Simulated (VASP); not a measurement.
# Se (P3_121) in VASP: a series of runs

Runs on Se. Level: PBE. Tasks: single point, relaxation of cell and atoms.

Everything below comes from runs of VASP 6.6.1. Logs are shortened: lines on timing, memory, paths and dates and some standing lists are left out, and cuts for length are marked.

**1. The cell of the first run**

Symmetry: P3_121, No. 152, trigonal system. Conventional cell: a = 4.524 Å, b = 4.524 Å, c = 5.044 Å, α = 90.00°, β = 90.00°, γ = 120.00°. Within 3.2 Å of Se (site symmetry 2) lie 2 Se at 2.40 Å.

**2. Single point, PBE**

Contents of INCAR:

```
SYSTEM = Se
PREC = Accurate
ENCUT = 520
EDIFF = 1E-7
ISMEAR = 0
SIGMA = 0.02
LREAL = .FALSE.
LASPH = .TRUE.
NELM = 80
ALGO = Normal
ISIF = 2
LWAVE = .FALSE.
LCHARG = .FALSE.
GGA = PE
NBANDS = 16
```

Contents of KPOINTS:

```
regular mesh
0
G
  9 9 6
  0 0 0
```

Contents of POSCAR:

```
Se
1.0
    4.5242949846      0.0000000000      0.0000000000
   -2.2621474923      3.9181543909      0.0000000000
    0.0000000000      0.0000000000      5.0442741964
Se
3
Direct
    0.2187341277      0.0000000000      0.3333333333
    0.0000000000      0.2187341277      0.6666666667
    0.7812658723      0.7812658723      0.0000000000
```

Potentials or basis: VASP PAW PBE potentials, release 64 (Se).

Command:

```bash
> cat potpaw_PBE.64/Se/POTCAR > POTCAR
> mpirun -np 1 vasp_std > vasp.out
```

OUTCAR:

```text
SYSTEM = Se
   PREC = Accurate
   ENCUT = 520
   EDIFF = 1E-7
   ISMEAR = 0
   LREAL = .FALSE.
   LASPH = .TRUE.
   NELM = 80
   ISIF = 2
   GGA = PE

 ion  position               nearest neighbor table
   1  0.219  0.000  0.333-   3 2.40   2 2.40
   2  0.000  0.219  0.667-   3 2.40   1 2.40
   3  0.781  0.781  0.000-   1 2.40   2 2.40

  LATTYP: Found a hexagonal cell.
 ALAT       =     4.5242949846
 C/A-ratio  =     1.1149304397

  Lattice vectors:

 A1 = (   4.5242949846,   0.0000000000,   0.0000000000)
 A2 = (  -2.2621474923,   3.9181543909,   0.0000000000)
 A3 = (   0.0000000000,   0.0000000000,   5.0442741964)

Analysis of symmetry for initial positions (statically):
=====================================================================
 Subroutine PRICEL returns:
 Original cell was already a primitive cell.

 Routine SETGRP: Setting up the symmetry group for a
 hexagonal supercell.

 Subroutine GETGRP returns: Found  6 space group operations
 (whereof  2 operations were pure point group operations)
 out of a pool of 24 trial point group operations.

The static configuration has the point symmetry C_2 .
 The point group associated with its full space group is D_3 .

Analysis of symmetry for dynamics (positions and initial velocities):
=====================================================================
 Subroutine PRICEL returns:
 Original cell was already a primitive cell.

 Routine SETGRP: Setting up the symmetry group for a
 hexagonal supercell.

 Subroutine GETGRP returns: Found  6 space group operations
 (whereof  2 operations were pure point group operations)
 out of a pool of 24 trial point group operations.

The dynamic configuration has the point symmetry C_2 .
 The point group associated with its full space group is D_3 .

 Subroutine INISYM returns: Found  6 space group operations
 (whereof  2 operations are pure point group operations),
 and found     1 'primitive' translations

----------------------------------------------------------------------------------------

                                     Primitive cell

  volume of cell :      89.4193

  direct lattice vectors                    reciprocal lattice vectors
     4.524294985  0.000000000  0.000000000     0.221028912  0.127611102  0.000000000
[... 82 lines left out ...]
   ISPIN  =      1    spin polarized calculation?
   LNONCOLLINEAR =      F non collinear calculations
   LSORBIT =      F    spin-orbit coupling
   LASPH  =      T    aspherical Exc in radial PAW
   ENCUT  =  520.0 eV  38.22 Ry    6.18 a.u.   8.41  8.41  9.38*2*pi/ulx,y,z
   NELM   =     80;   NELMIN=  2; NELMDL= -5     # of ELM steps
   EDIFF  = 0.1E-06   stopping-criterion for ELM
   LREAL  =      F    real-space projection
   EDIFFG = 0.1E-05   stopping-criterion for IOM
   NSW    =      0    number of steps for IOM
   IBRION =     -1    ionic relax: 0-MD 1-quasi-New 2-CG
   NFREE  =      0    steps in history (QN), initial steepest desc. (CG)
   ISIF   =      2    stress and relaxation
   ISYM   =      2    0-nonsym 1-usesym 2-fastsym
   POTIM  = 0.5000    time-step for ionic-motion
   TEBEG  =    0.0;   TEEND  =   0.0 temperature during run
   PSTRESS=    0.0 pullay stress
   NELECT =      18.0000    total number of electrons
   NUPDOWN=      -1.0000    fix difference up-down
   EMIN   =  10.00;   EMAX   =-10.00  energy-range for DOS
   EFERMI =   0.00;   METHOD = LEGACY
   ISMEAR =     0;   SIGMA  =   0.02  broadening in eV -4-tet -1-fermi 0-gaus
   EFERMI_NEDOS =   21; number of points for ismear=-14 and -15
   IALGO  =     38    algorithm
   IMIX   =      4    mixing-type and parameters
     AMIX     =   0.40;   BMIX     =  1.00
     AMIX_MAG =   1.60;   BMIX_MAG =  1.00
  volume/ion in A,a.u.               =      29.81       201.14
  Fermi-wavevector in a.u.,A,eV,Ry     =   0.959449  1.813096 12.524743  0.920543
  Thomas-Fermi vector in A             =   2.088646
   LORBIT       =      0    0 simple, 1 ext, 2 COOP (PROOUT), +10 PAW based schemes
   GGA     = PE    functional components
   LHFCALC =     F    Hartree Fock is set to
   AEXX    =    0.0000 exact exchange contribution
   IVDW    =     0    specifies the selected vdW correction
   LEPSILON=     F    determine dielectric tensor
   LRPA    =     F    only Hartree local field effects (RPA)
 non-spin polarized calculation
 Gauss-broadening in eV      SIGMA  =   0.02
  energy-cutoff  :      520.00
  volume of cell :       89.42
 maximum number of plane-waves:      2461
 NGX is ok and might be reduce to    36

 number of electron      18.0000001 magnetization

 Free energy of the ion-electron system (eV)
  ---------------------------------------------------
  ext. energy  EPLUGINS =         0.00000000
  ---------------------------------------------------
  free energy    TOTEN  =       -10.51075683 eV

  energy without entropy =      -10.51075683  energy(sigma->0) =      -10.51075683

 E-fermi :   1.9513     XC(G=0):  -8.4228

 val. band max:        1.8178377512   @ k =   0.4444   0.1111   0.5000
 cond. band min:       2.8483252438   @ k =   0.3333   0.3333   0.5000
 fundamental gap:      1.0304874926
 Fermi energy:         1.9512577361

 k-point     1 :       0.0000    0.0000    0.0000
  band No.  band energies     occupation
      1     -13.5453      2.00000
      2      -9.7287      2.00000
      3      -9.7287      2.00000
      4      -1.8968      2.00000
      5      -1.8968      2.00000
      6      -1.5927      2.00000
[... 433 lines left out ...]
      3      -9.0232      2.00000
      4      -2.7755      2.00000
      5      -2.5681      2.00000
      6      -1.3473      2.00000
[... 8 lines left out ...]
     15       9.7709      0.00000
     16      10.8706      0.00000

 [... further k-points ...]
[... 5 lines left out ...]
  --------------------------------------------------------------------------------------
  -------------------------------------------------------------------------------------
  Total        0.0403757      0.0403757      0.0611097      0.0000000      0.0000000     -0.0000000
  in kB        0.7234357      0.7234357      1.0949381      0.0000000      0.0000000     -0.0000000
  external PRESSURE =       0.8472698 kB  Pullay stress =       0.0000000 kB

 VOLUME and BASIS-vectors are now :
 -----------------------------------------------------------------------------
  energy-cutoff  :      520.00
  volume of cell :       89.42
      direct lattice vectors                 reciprocal lattice vectors
     4.524294985  0.000000000  0.000000000     0.221028912  0.127611102  0.000000000
    -2.262147492  3.918154391  0.000000000     0.000000000  0.255222204  0.000000000
     0.000000000  0.000000000  5.044274196     0.000000000  0.000000000  0.198244576

 POSITION                                       TOTAL-FORCE (eV/Angst)
 -----------------------------------------------------------------------------------
      0.98962      0.00000      1.68142         0.022122     -0.000000      0.000000
     -0.49481      0.85703      3.36285        -0.011061      0.019158     -0.000000
      1.76734      3.06112      0.00000        -0.011061     -0.019158     -0.000000
 -----------------------------------------------------------------------------------
    total drift:                                0.000000      0.000001     -0.000000

  FREE ENERGIE OF THE ION-ELECTRON SYSTEM (eV)
  ---------------------------------------------------
  free  energy   TOTEN  =       -10.5107568308 eV

  energy  without entropy=      -10.5107568308  energy(sigma->0) =      -10.51075683
```

OSZICAR:

```text
N       E                     dE             d eps       ncg     rms          rms(c)
DAV:   1     0.831511074988E+02    0.83151E+02   -0.70155E+03  1984   0.920E+02
DAV:   2    -0.505838647819E+01   -0.88209E+02   -0.83928E+02  2632   0.153E+02
DAV:   3    -0.105573669996E+02   -0.54990E+01   -0.54795E+01  2456   0.438E+01
DAV:   4    -0.105977010587E+02   -0.40334E-01   -0.40329E-01  2560   0.445E+00
DAV:   5    -0.105980084291E+02   -0.30737E-03   -0.30736E-03  2536   0.384E-01    0.645E+00
DAV:   6    -0.105336673116E+02    0.64341E-01   -0.37590E-02  2424   0.120E+00    0.399E+00
DAV:   7    -0.105111387477E+02    0.22529E-01   -0.76958E-02  2352   0.169E+00    0.201E-01
DAV:   8    -0.105105739878E+02    0.56476E-03   -0.90309E-03  2216   0.570E-01    0.974E-02
DAV:   9    -0.105107066518E+02   -0.13266E-03   -0.28485E-04  2816   0.110E-01    0.318E-02
DAV:  10    -0.105107534524E+02   -0.46801E-04   -0.59629E-05  2312   0.509E-02    0.768E-03
DAV:  11    -0.105107569327E+02   -0.34804E-05   -0.89162E-06  2720   0.174E-02    0.387E-03
DAV:  12    -0.105107568473E+02    0.85383E-07   -0.18873E-06  2408   0.857E-03    0.194E-03
DAV:  13    -0.105107568308E+02    0.16573E-07   -0.30526E-07  2624   0.309E-03
   1 F= -.10510757E+02 E0= -.10510757E+02  d E =-.655989E-23
```

Run time: 58 s. Hardware: 1 thread of Intel Xeon Platinum 8259CL at 2.50GHz (Skylake/Cascade Lake), shared host; peak memory 0.25 GiB.

What came out:

```
Free energy            : -10.5108 eV
Pressure               : 0.1 GPa
Largest force          : 0.022 eV/Å
Band gap on the k mesh : 1.03 eV (least direct gap 1.24 eV)
```

Forces on the atoms (eV/Å):
```
Se   0.022  0.000  0.000
Se  -0.011  0.019  0.000
Se  -0.011 -0.019  0.000
```

A k mesh can miss the band edges.

**3. Relaxation of cell and atoms, PBE**

This run uses another cell than the first one, of 29.40 Å³/atom.

Contents of INCAR:

```
SYSTEM = Se
  PREC = Accurate
  ENCUT = 600
  EDIFF = 1E-7
  ISMEAR = 0
  SIGMA = 0.02
  LREAL = .FALSE.
  LASPH = .TRUE.
  NELM = 80
  ALGO = Normal
  ISIF = 3
  LWAVE = .FALSE.
  LCHARG = .FALSE.
  GGA = PE
  IBRION = 2
  NSW = 100
  EDIFFG = -0.01
```

KPOINTS is that of step 2.

Contents of POSCAR:

```
Se
1.0
    4.4835527611      0.0000000000      0.0000000000
   -2.2417763805      3.8828705903      0.0000000000
    0.0000000000      0.0000000000      5.0670579324
Se
3
Direct
    0.2206066680      0.0000000000      0.3333333333
    0.0000000000      0.2206066680      0.6666666667
    0.7793933320      0.7793933320      0.0000000000
```

Potentials or basis: VASP PAW PBE potentials, release 64 (Se).

Command:

```bash
> cat potpaw_PBE.64/Se/POTCAR > POTCAR
> mpirun -np 1 vasp_std > vasp.out
```

It took 2.7 min on 1 thread of Intel Xeon Platinum 8259CL at 2.50GHz (Skylake/Cascade Lake), shared host; peak memory 0.26 GiB.

It converged, with:

```
Free energy                           : -10.5107 eV
Relaxed volume                        : 29.46 Å³/atom
Relaxed cell                          : a = 4.495 Å, b = 4.495 Å, c = 5.050 Å, α = 90.00°, β = 90.00°, γ = 120.00°
Space group after relaxing (to 0.1 Å) : P3_121 (No. 152)
Energy gained by relaxing             : 0.1 meV/atom
Ionic steps                           : 7
Pressure after relaxing               : 0.0 GPa
Largest force after relaxing          : 0.009 eV/Å
Band gap on the k mesh                : 1.00 eV (least direct gap 1.20 eV)
```

Forces in eV/Å, atoms in the order of the input:
```
Se  -0.009  0.000  0.000
Se   0.004 -0.008  0.000
Se   0.004  0.008  0.000
```

Step by step:
```tsv
step	energy change (eV)	largest force (eV/Å)	pressure (GPa)	volume (Å³)
1	0.0000	0.0098	0.03	88.21
2	-0.0001	0.0026	-0.01	88.28
3	-0.0001	0.0222	-0.05	88.38
4	-0.0002	0.0137	0.01	88.35
5	-0.0002	0.0111	0.02	88.34
6	-0.0002	0.0101	0.03	88.34
7	-0.0002	0.0088	0.03	88.37
```

Final structure:
```yaml
crystal:
  lattice:
    - [4.49523, 0.00000, 0.00000]
    - [-2.24762, 3.89299, 0.00000]
    - [0.00000, 0.00000, 5.04993]
  atoms:
    - { symbol: Se, position: [0.22071, 0.00000, 0.33333] }
    - { symbol: Se, position: [0.00000, 0.22071, 0.66667] }
    - { symbol: Se, position: [0.77929, 0.77929, 0.00000] }
```

Levels at points of the mesh, in eV from the valence-band top:
```csv
k point,band 5,band 6,band 7,band 8,band 9,band 10,band 11,band 12,band 13
"(0.00, 0.00, 0.00)",-3.70,-3.43,-1.84,-1.84,-0.31,1.90,1.90,2.27,5.95
"(0.00, 0.00, 0.50)",-3.20,-3.20,-1.33,-1.33,-0.97,1.33,1.35,1.35,6.49
```

A k mesh can miss the band edges. Expect the measured gap to be larger: semilocal functionals such as PBE lack the derivative discontinuity.
